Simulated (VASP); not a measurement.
# Mg2Si in VASP: single point with RPBE

Aim: the single point of Mg2Si with RPBE.

Program: VASP 6.6.1. These are calculated values, not measurements. Logs are shortened: lines on timing, memory, paths and dates and some standing lists are left out, and cuts for length are marked.

**1. The cell of the first run**

The cell holds a slab with vacuum, 6 atoms: a = 4.499 Å, b = 4.326 Å, c = 15.105 Å, α = 90.00°, β = 90.00°, γ = 61.18°.

**2. Single point, RPBE**

POSCAR

```
Mg2Si
1.0
   -4.4992420000      0.0000000000      0.0000000000
   -2.0850160000      3.7900110000      0.0000000000
    0.0000000000      0.0000000000    -15.1051510000
Si Mg
2 4
Direct
    0.1764210000      0.1608460000      0.8387230000
    0.4557290000      0.4905520000      0.6391350000
    0.8023550000      0.8564030000      0.9493330000
    0.1062890000      0.2926800000      0.6912200000
    0.4391360000      0.5200240000      0.8168430000
    0.8017020000      0.8591790000      0.5784840000
```

INCAR.step1

```
SYSTEM = Mg2Si
ALGO     = Normal         ! electronic algorithm
EDIFF    = 1E-6           ! SCF threshold, eV
ENCUT    = 520            ! plane-wave cutoff, eV
GGA      = RP             ! functional
GGA_COMPAT= .FALSE.      
ISIF     = 2              ! what is computed and relaxed
ISMEAR   = -1             ! smearing method
LASPH    = .TRUE.         ! aspherical terms in the spheres
LCHARG   = .TRUE.         ! write CHGCAR
LORBIT   = 11             ! projections on sites
LREAL    = .FALSE.        ! projectors in reciprocal space
LWAVE    = .FALSE.        ! write WAVECAR
NBANDS   = 17             ! bands
NEDOS    = 2001           ! points of the DOS
NELM     = 120            ! most SCF steps
NELMDL   = -8           
PREC     = Accurate       ! precision mode
SIGMA    = 0.0869         ! smearing width, eV
```

KPOINTS.step1

```
Automatic mesh
0
Gamma
  5 5 1
  0.5 0.5 0
```

INCAR.step2

```
SYSTEM = Mg2Si
ALGO     = Normal         ! electronic algorithm
EDIFF    = 1E-6           ! SCF threshold, eV
ENCUT    = 520            ! plane-wave cutoff, eV
GGA      = RP             ! functional
GGA_COMPAT= .FALSE.      
ICHARG   = 11             ! starting density
ISIF     = 2              ! what is computed and relaxed
ISMEAR   = 0              ! smearing method
LASPH    = .TRUE.         ! aspherical terms in the spheres
LCHARG   = .FALSE.        ! write CHGCAR
LORBIT   = 11             ! projections on sites
LREAL    = .FALSE.        ! projectors in reciprocal space
LWAVE    = .FALSE.        ! write WAVECAR
NBANDS   = 17             ! bands
NEDOS    = 1001           ! points of the DOS
NELM     = 120            ! most SCF steps
NELMDL   = -8           
PREC     = Accurate       ! precision mode
SIGMA    = 0.0869         ! smearing width, eV
```

KPOINTS.step2

```
k-points
0
G
  8 8 1
  0 0 0
```

Potentials or basis: VASP PAW PBE potentials, release 64 (Si, Mg).

On the command line:

```console
> cat potpaw_PBE.64/Si/POTCAR potpaw_PBE.64/Mg/POTCAR > POTCAR
> cp INCAR.step1 INCAR
> cp KPOINTS.step1 KPOINTS
> mpirun -np 1 vasp_std > vasp.out
> cp INCAR.step2 INCAR
> cp KPOINTS.step2 KPOINTS
> mpirun -np 1 vasp_std > vasp.out
```

OUTCAR:

```text
SYSTEM = Mg2Si
   EDIFF = 1E-6
   ENCUT = 520
   GGA = RP
   ICHARG = 11
   ISIF = 2
   ISMEAR = 0
   LASPH = .TRUE.
   LORBIT = 11
   LREAL = .FALSE.
   NELM = 120
   NELMDL = -8
   PREC = Accurate

 ion  position               nearest neighbor table
   1  0.176  0.161  0.839-   4 2.28   5 2.39   5 2.46   5 2.93   3 2.98   3 3.08   3 3.13
   2  0.456  0.491  0.639-   4 2.26   6 2.57   5 2.69   4 2.74   6 2.74   6 2.86   4 3.14
   3  0.802  0.856  0.949-   1 2.98   1 3.08   1 3.13   5 3.21   5 3.22   5 3.33
   4  0.106  0.293  0.691-   2 2.26   1 2.28   2 2.74   6 2.75   5 2.87   2 3.14   6 3.25   5 3.28
                             6 3.28   5 3.49
   5  0.439  0.520  0.817-   1 2.39   1 2.46   2 2.69   4 2.87   1 2.93   3 3.21   3 3.22   4 3.28
                             3 3.33   4 3.49
   6  0.802  0.859  0.578-   2 2.57   2 2.74   4 2.75   2 2.86   4 3.25   4 3.28

  LATTYP: Found a simple monoclinic cell.
 ALAT       =     4.3256762593
 B/A-ratio  =     3.4919744554
 C/A-ratio  =     1.0388261344
 COS(beta)  =    -0.4800132861

  Lattice vectors:

 A1 = (  -2.0850160000,   3.7900110000,   0.0000000000)
 A2 = (   0.0000000000,   0.0000000000, -15.1051510000)
 A3 = (  -2.4142260000,  -3.7900110000,   0.0000000000)

Analysis of symmetry for initial positions (statically):
=====================================================================
 Subroutine PRICEL returns:
 Original cell was already a primitive cell.

 Routine SETGRP: Setting up the symmetry group for a
 simple monoclinic supercell.

 Subroutine GETGRP returns: Found  1 space group operations
 (whereof  1 operations were pure point group operations)
 out of a pool of  4 trial point group operations.

The static configuration has the point symmetry C_1 .

Analysis of symmetry for dynamics (positions and initial velocities):
=====================================================================
 Subroutine PRICEL returns:
 Original cell was already a primitive cell.

 Routine SETGRP: Setting up the symmetry group for a
 simple monoclinic supercell.

 Subroutine GETGRP returns: Found  1 space group operations
 (whereof  1 operations were pure point group operations)
 out of a pool of  4 trial point group operations.

The dynamic configuration has the point symmetry C_1 .

 Subroutine INISYM returns: Found  1 space group operations
 (whereof  1 operations are pure point group operations),
 and found     1 'primitive' translations

----------------------------------------------------------------------------------------

                                     Primitive cell

  volume of cell :     257.5757

  direct lattice vectors                    reciprocal lattice vectors
    -4.499242000  0.000000000  0.000000000    -0.222259661 -0.122272719  0.000000000
    -2.085016000  3.790011000  0.000000000     0.000000000  0.263851477  0.000000000
     0.000000000  0.000000000-15.105151000     0.000000000  0.000000000 -0.066202582

  length of vectors
     4.499242000  4.325676259 15.105151000     0.253672968  0.263851477  0.066202582

  position of ions in fractional coordinates (direct lattice)
     0.176421000  0.160846000  0.838723000
     0.455729000  0.490552000  0.639135000
     0.802355000  0.856403000  0.949333000
     0.106289000  0.292680000  0.691220000
     0.439136000  0.520024000  0.816843000
     0.801702000  0.859179000  0.578484000

  ion indices of the primitive-cell ions
   primitive index   ion index
                 1           1
                 2           2
                 3           3
                 4           4
                 5           5
                 6           6

----------------------------------------------------------------------------------------

 KPOINTS: k-points

Automatic generation of k-mesh.
 Grid dimensions read from file:
 generate k-points for:    8    8    1

 Generating k-lattice:

  Cartesian coordinates                     Fractional coordinates (reciprocal lattice)
    -0.027782458 -0.015284090  0.000000000     0.125000000  0.000000000  0.000000000
     0.000000000  0.032981435  0.000000000     0.000000000  0.125000000  0.000000000
     0.000000000  0.000000000 -0.066202582     0.000000000  0.000000000  1.000000000

  Length of vectors
     0.031709121  0.032981435  0.066202582

  Shift w.r.t. Gamma in fractional coordinates (k-lattice)
     0.000000000  0.000000000  0.000000000

 Subroutine IBZKPT returns following result:
 ===========================================

 Found     34 irreducible k-points:

 Following reciprocal coordinates:
            Coordinates               Weight
  0.000000  0.000000  0.000000      1.000000
  0.125000 -0.000000  0.000000      2.000000
  0.250000 -0.000000  0.000000      2.000000
  0.375000 -0.000000  0.000000      2.000000
  0.500000 -0.000000  0.000000      1.000000
  0.000000  0.125000  0.000000      2.000000
[... 16 lines left out ...]
  0.125000  0.375000  0.000000      2.000000
  0.250000  0.375000  0.000000      2.000000
 [... further k-points ...]
   k-points           NKPTS =     34   k-points in BZ     NKDIM =     34   number of bands    NBANDS=     17
   number of dos      NEDOS =   1001   number of ions     NIONS =      6
   total plane-waves  NPLWV = 129024
   dimension x,y,z NGX =    36 NGY =   32 NGZ =  112
   dimension x,y,z NGXF=    72 NGYF=   64 NGZF=  224
   ions per type =               2   4
   NGX,Y,Z   is equivalent  to a cutoff of  13.30, 12.30, 12.33 a.u.
   NGXF,Y,Z  is equivalent  to a cutoff of  26.60, 24.60, 24.65 a.u.
 SYSTEM =  Mg2Si
   PREC   = accura    normal or accurate (medium, high low for compatibility)
   ISTART =      0    job   : 0-new  1-cont  2-samecut
   ICHARG =     11    charge: 1-file 2-atom 10-const
   ISPIN  =      1    spin polarized calculation?
   LNONCOLLINEAR =      F non collinear calculations
   LSORBIT =      F    spin-orbit coupling
   LASPH  =      T    aspherical Exc in radial PAW
   ENCUT  =  520.0 eV  38.22 Ry    6.18 a.u.   8.37  8.04 28.09*2*pi/ulx,y,z
   NELM   =    120;   NELMIN=  2; NELMDL= -8     # of ELM steps
   EDIFF  = 0.1E-05   stopping-criterion for ELM
   LREAL  =      F    real-space projection
[... 7 lines left out ...]
   TEBEG  =    0.0;   TEEND  =   0.0 temperature during run
   PSTRESS=    0.0 pullay stress
   NELECT =      16.0000    total number of electrons
   NUPDOWN=      -1.0000    fix difference up-down
   EMIN   =  10.00;   EMAX   =-10.00  energy-range for DOS
   EFERMI =   0.00;   METHOD = LEGACY
   ISMEAR =     0;   SIGMA  =   0.09  broadening in eV -4-tet -1-fermi 0-gaus
   EFERMI_NEDOS =   21; number of points for ismear=-14 and -15
   IALGO  =     38    algorithm
   IMIX   =      4    mixing-type and parameters
     AMIX     =   0.40;   BMIX     =  1.00
     AMIX_MAG =   1.60;   BMIX_MAG =  1.00
  volume/ion in A,a.u.               =      42.93       289.70
  Fermi-wavevector in a.u.,A,eV,Ry     =   0.648355  1.225214  5.719411  0.420365
  Thomas-Fermi vector in A             =   1.716961
   LORBIT       =     11    0 simple, 1 ext, 2 COOP (PROOUT), +10 PAW based schemes
   GGA     = RP    functional components
   LHFCALC =     F    Hartree Fock is set to
   AEXX    =    0.0000 exact exchange contribution
   IVDW    =     0    specifies the selected vdW correction
   LEPSILON=     F    determine dielectric tensor
   LRPA    =     F    only Hartree local field effects (RPA)
 non-spin polarized calculation
 Gauss-broadening in eV      SIGMA  =   0.09
  energy-cutoff  :      520.00
  volume of cell :      257.58
 maximum number of plane-waves:      6968
 NGX is ok and might be reduce to    36

 number of electron      16.0000000 magnetization

 Free energy of the ion-electron system (eV)
  ---------------------------------------------------
  ext. energy  EPLUGINS =         0.00000000
  ---------------------------------------------------
  free energy    TOTEN  =       -12.68752491 eV

  energy without entropy =      -12.68268150  energy(sigma->0) =      -12.68510321

 E-fermi :   0.5568     XC(G=0):  -5.3684

 val. band max:        0.5440747121   @ k =   0.1250  -0.0000   0.0000
 cond. band min:       0.5613367123   @ k =   0.3750  -0.0000   0.0000
 fundamental gap:      0.0172620002
 Fermi energy:         0.5568476837

 k-point     1 :       0.0000    0.0000    0.0000
  band No.  band energies     occupation
      1      -8.6163      2.00000
      2      -7.3356      2.00000
      3      -3.2675      2.00000
      4      -1.4894      2.00000
      5      -0.4428      2.00000
      6       0.0113      2.00000
[... 9 lines left out ...]
     16       3.8489      0.00000
     17       4.2458      0.00000

 k-point     2 :       0.1250   -0.0000    0.0000
  band No.  band energies     occupation
      1      -8.5013      2.00000
      2      -7.2385      2.00000
      3      -3.1521      2.00000
      4      -1.7344      2.00000
      5      -1.0551      2.00000
      6      -0.2711      2.00000
[... 9 lines left out ...]
     16       4.1971      0.00000
     17       4.6210      0.00000

 k-point     3 :       0.2500   -0.0000    0.0000
  band No.  band energies     occupation
      1      -8.1750      2.00000
      2      -6.9813      2.00000
      3      -3.0347      2.00000
      4      -2.5428      2.00000
      5      -1.8881      2.00000
      6      -0.6504      2.00000
[... 9 lines left out ...]
     16       4.6578      0.00000
     17       4.9857      0.00000

 k-point     4 :       0.3750   -0.0000    0.0000
  band No.  band energies     occupation
      1      -7.7227      2.00000
      2      -6.7049      2.00000
      3      -3.8158      2.00000
      4      -2.8854      2.00000
      5      -2.0967      2.00000
      6      -0.9301      2.00000
[... 9 lines left out ...]
     16       4.6956      0.00000
     17       4.8618      0.00000
[... 343 lines left out ...]
      1      -7.6161      2.00000
      2      -6.6707      2.00000
      3      -3.5263      2.00000
      4      -2.7621      2.00000
      5      -1.9781      2.00000
      6      -1.3492      2.00000
[... 9 lines left out ...]
     16       4.8234      0.00000
     17       4.9691      0.00000

 k-point    23 :       0.1250    0.3750    0.0000
  band No.  band energies     occupation
      1      -7.7652      2.00000
      2      -6.7494      2.00000
      3      -3.2131      2.00000
      4      -2.4572      2.00000
      5      -2.1820      2.00000
      6      -1.5030      2.00000
[... 9 lines left out ...]
     16       4.3452      0.00000
     17       4.7502      0.00000

 k-point    24 :       0.2500    0.3750    0.0000
  band No.  band energies     occupation
      1      -7.7384      2.00000
      2      -6.7635      2.00000
      3      -3.3018      2.00000
      4      -2.4638      2.00000
      5      -2.2526      2.00000
      6      -1.4089      2.00000
[... 9 lines left out ...]
     16       4.3720      0.00000
     17       4.7071      0.00000

 [... further k-points ...]

------------------------ aborting loop because EDIFF is reached ----------------------------------------

  FORCE on cell =-STRESS in cart. coord.  units (eV):
  Direction    XX          YY          ZZ          XY          YZ          ZX
  --------------------------------------------------------------------------------------
  -------------------------------------------------------------------------------------
  Total        4.7841951      5.2954394      7.0289967     -4.3485469      2.5991628     -1.5378199
  in kB       29.7587423     32.9387934     43.7218998    -27.0489151     16.1673621     -9.5655768
  external PRESSURE =      35.4731452 kB  Pullay stress =       0.0000000 kB

 VOLUME and BASIS-vectors are now :
 -----------------------------------------------------------------------------
  energy-cutoff  :      520.00
  volume of cell :      257.58
      direct lattice vectors                 reciprocal lattice vectors
    -4.499242000  0.000000000  0.000000000    -0.222259661 -0.122272719  0.000000000
    -2.085016000  3.790011000  0.000000000     0.000000000  0.263851477  0.000000000
     0.000000000  0.000000000-15.105151000     0.000000000  0.000000000 -0.066202582

 POSITION                                       TOTAL-FORCE (eV/Angst)
 -----------------------------------------------------------------------------------
     -1.12913      0.60961    -12.66904         1.477910     -0.280874     -4.600823
     -3.07324      1.85920     -9.65423        -2.558423      1.837289      1.809138
     -5.39560      3.24578    -14.33982        -0.022258     -0.040582      1.265133
     -1.08846      1.10926    -10.44098         2.654222     -1.471381      1.378104
     -3.06004      1.97090    -12.33854        -1.765724     -0.126942     -0.010072
     -5.39845      3.25630     -8.73809         0.214272      0.082491      0.158520
 -----------------------------------------------------------------------------------
    total drift:                               -0.001133     -0.000936     -0.004760

  FREE ENERGIE OF THE ION-ELECTRON SYSTEM (eV)
  ---------------------------------------------------
  free  energy   TOTEN  =       -12.6875249132 eV

  energy  without entropy=      -12.6826815009  energy(sigma->0) =      -12.68510321

 total charge

# of ion       s       p       d       tot
------------------------------------------
    1        0.807   0.945   0.000   1.752
    2        0.786   0.954   0.000   1.739
    3        0.194   0.075   0.009   0.278
    4        0.222   0.194   0.043   0.460
    5        0.201   0.176   0.033   0.409
    6        0.204   0.120   0.017   0.341
--------------------------------------------------
tot          2.415   2.464   0.101   4.980
```

Run time: 3.4 min. Hardware: 1 thread of Intel Xeon 8481C, shared host; peak memory 0.39 GiB.

What came out:

```yaml
Valence_electrons_inside_the_program's_atomic_spheres: Si 1.75, 1.74; Mg 0.28, 0.46, 0.41, 0.34
```

Caveat: there is no dipole correction, which matters where the two faces differ; the PAW data sets were made with another functional, which shifts forces and pressure a little.
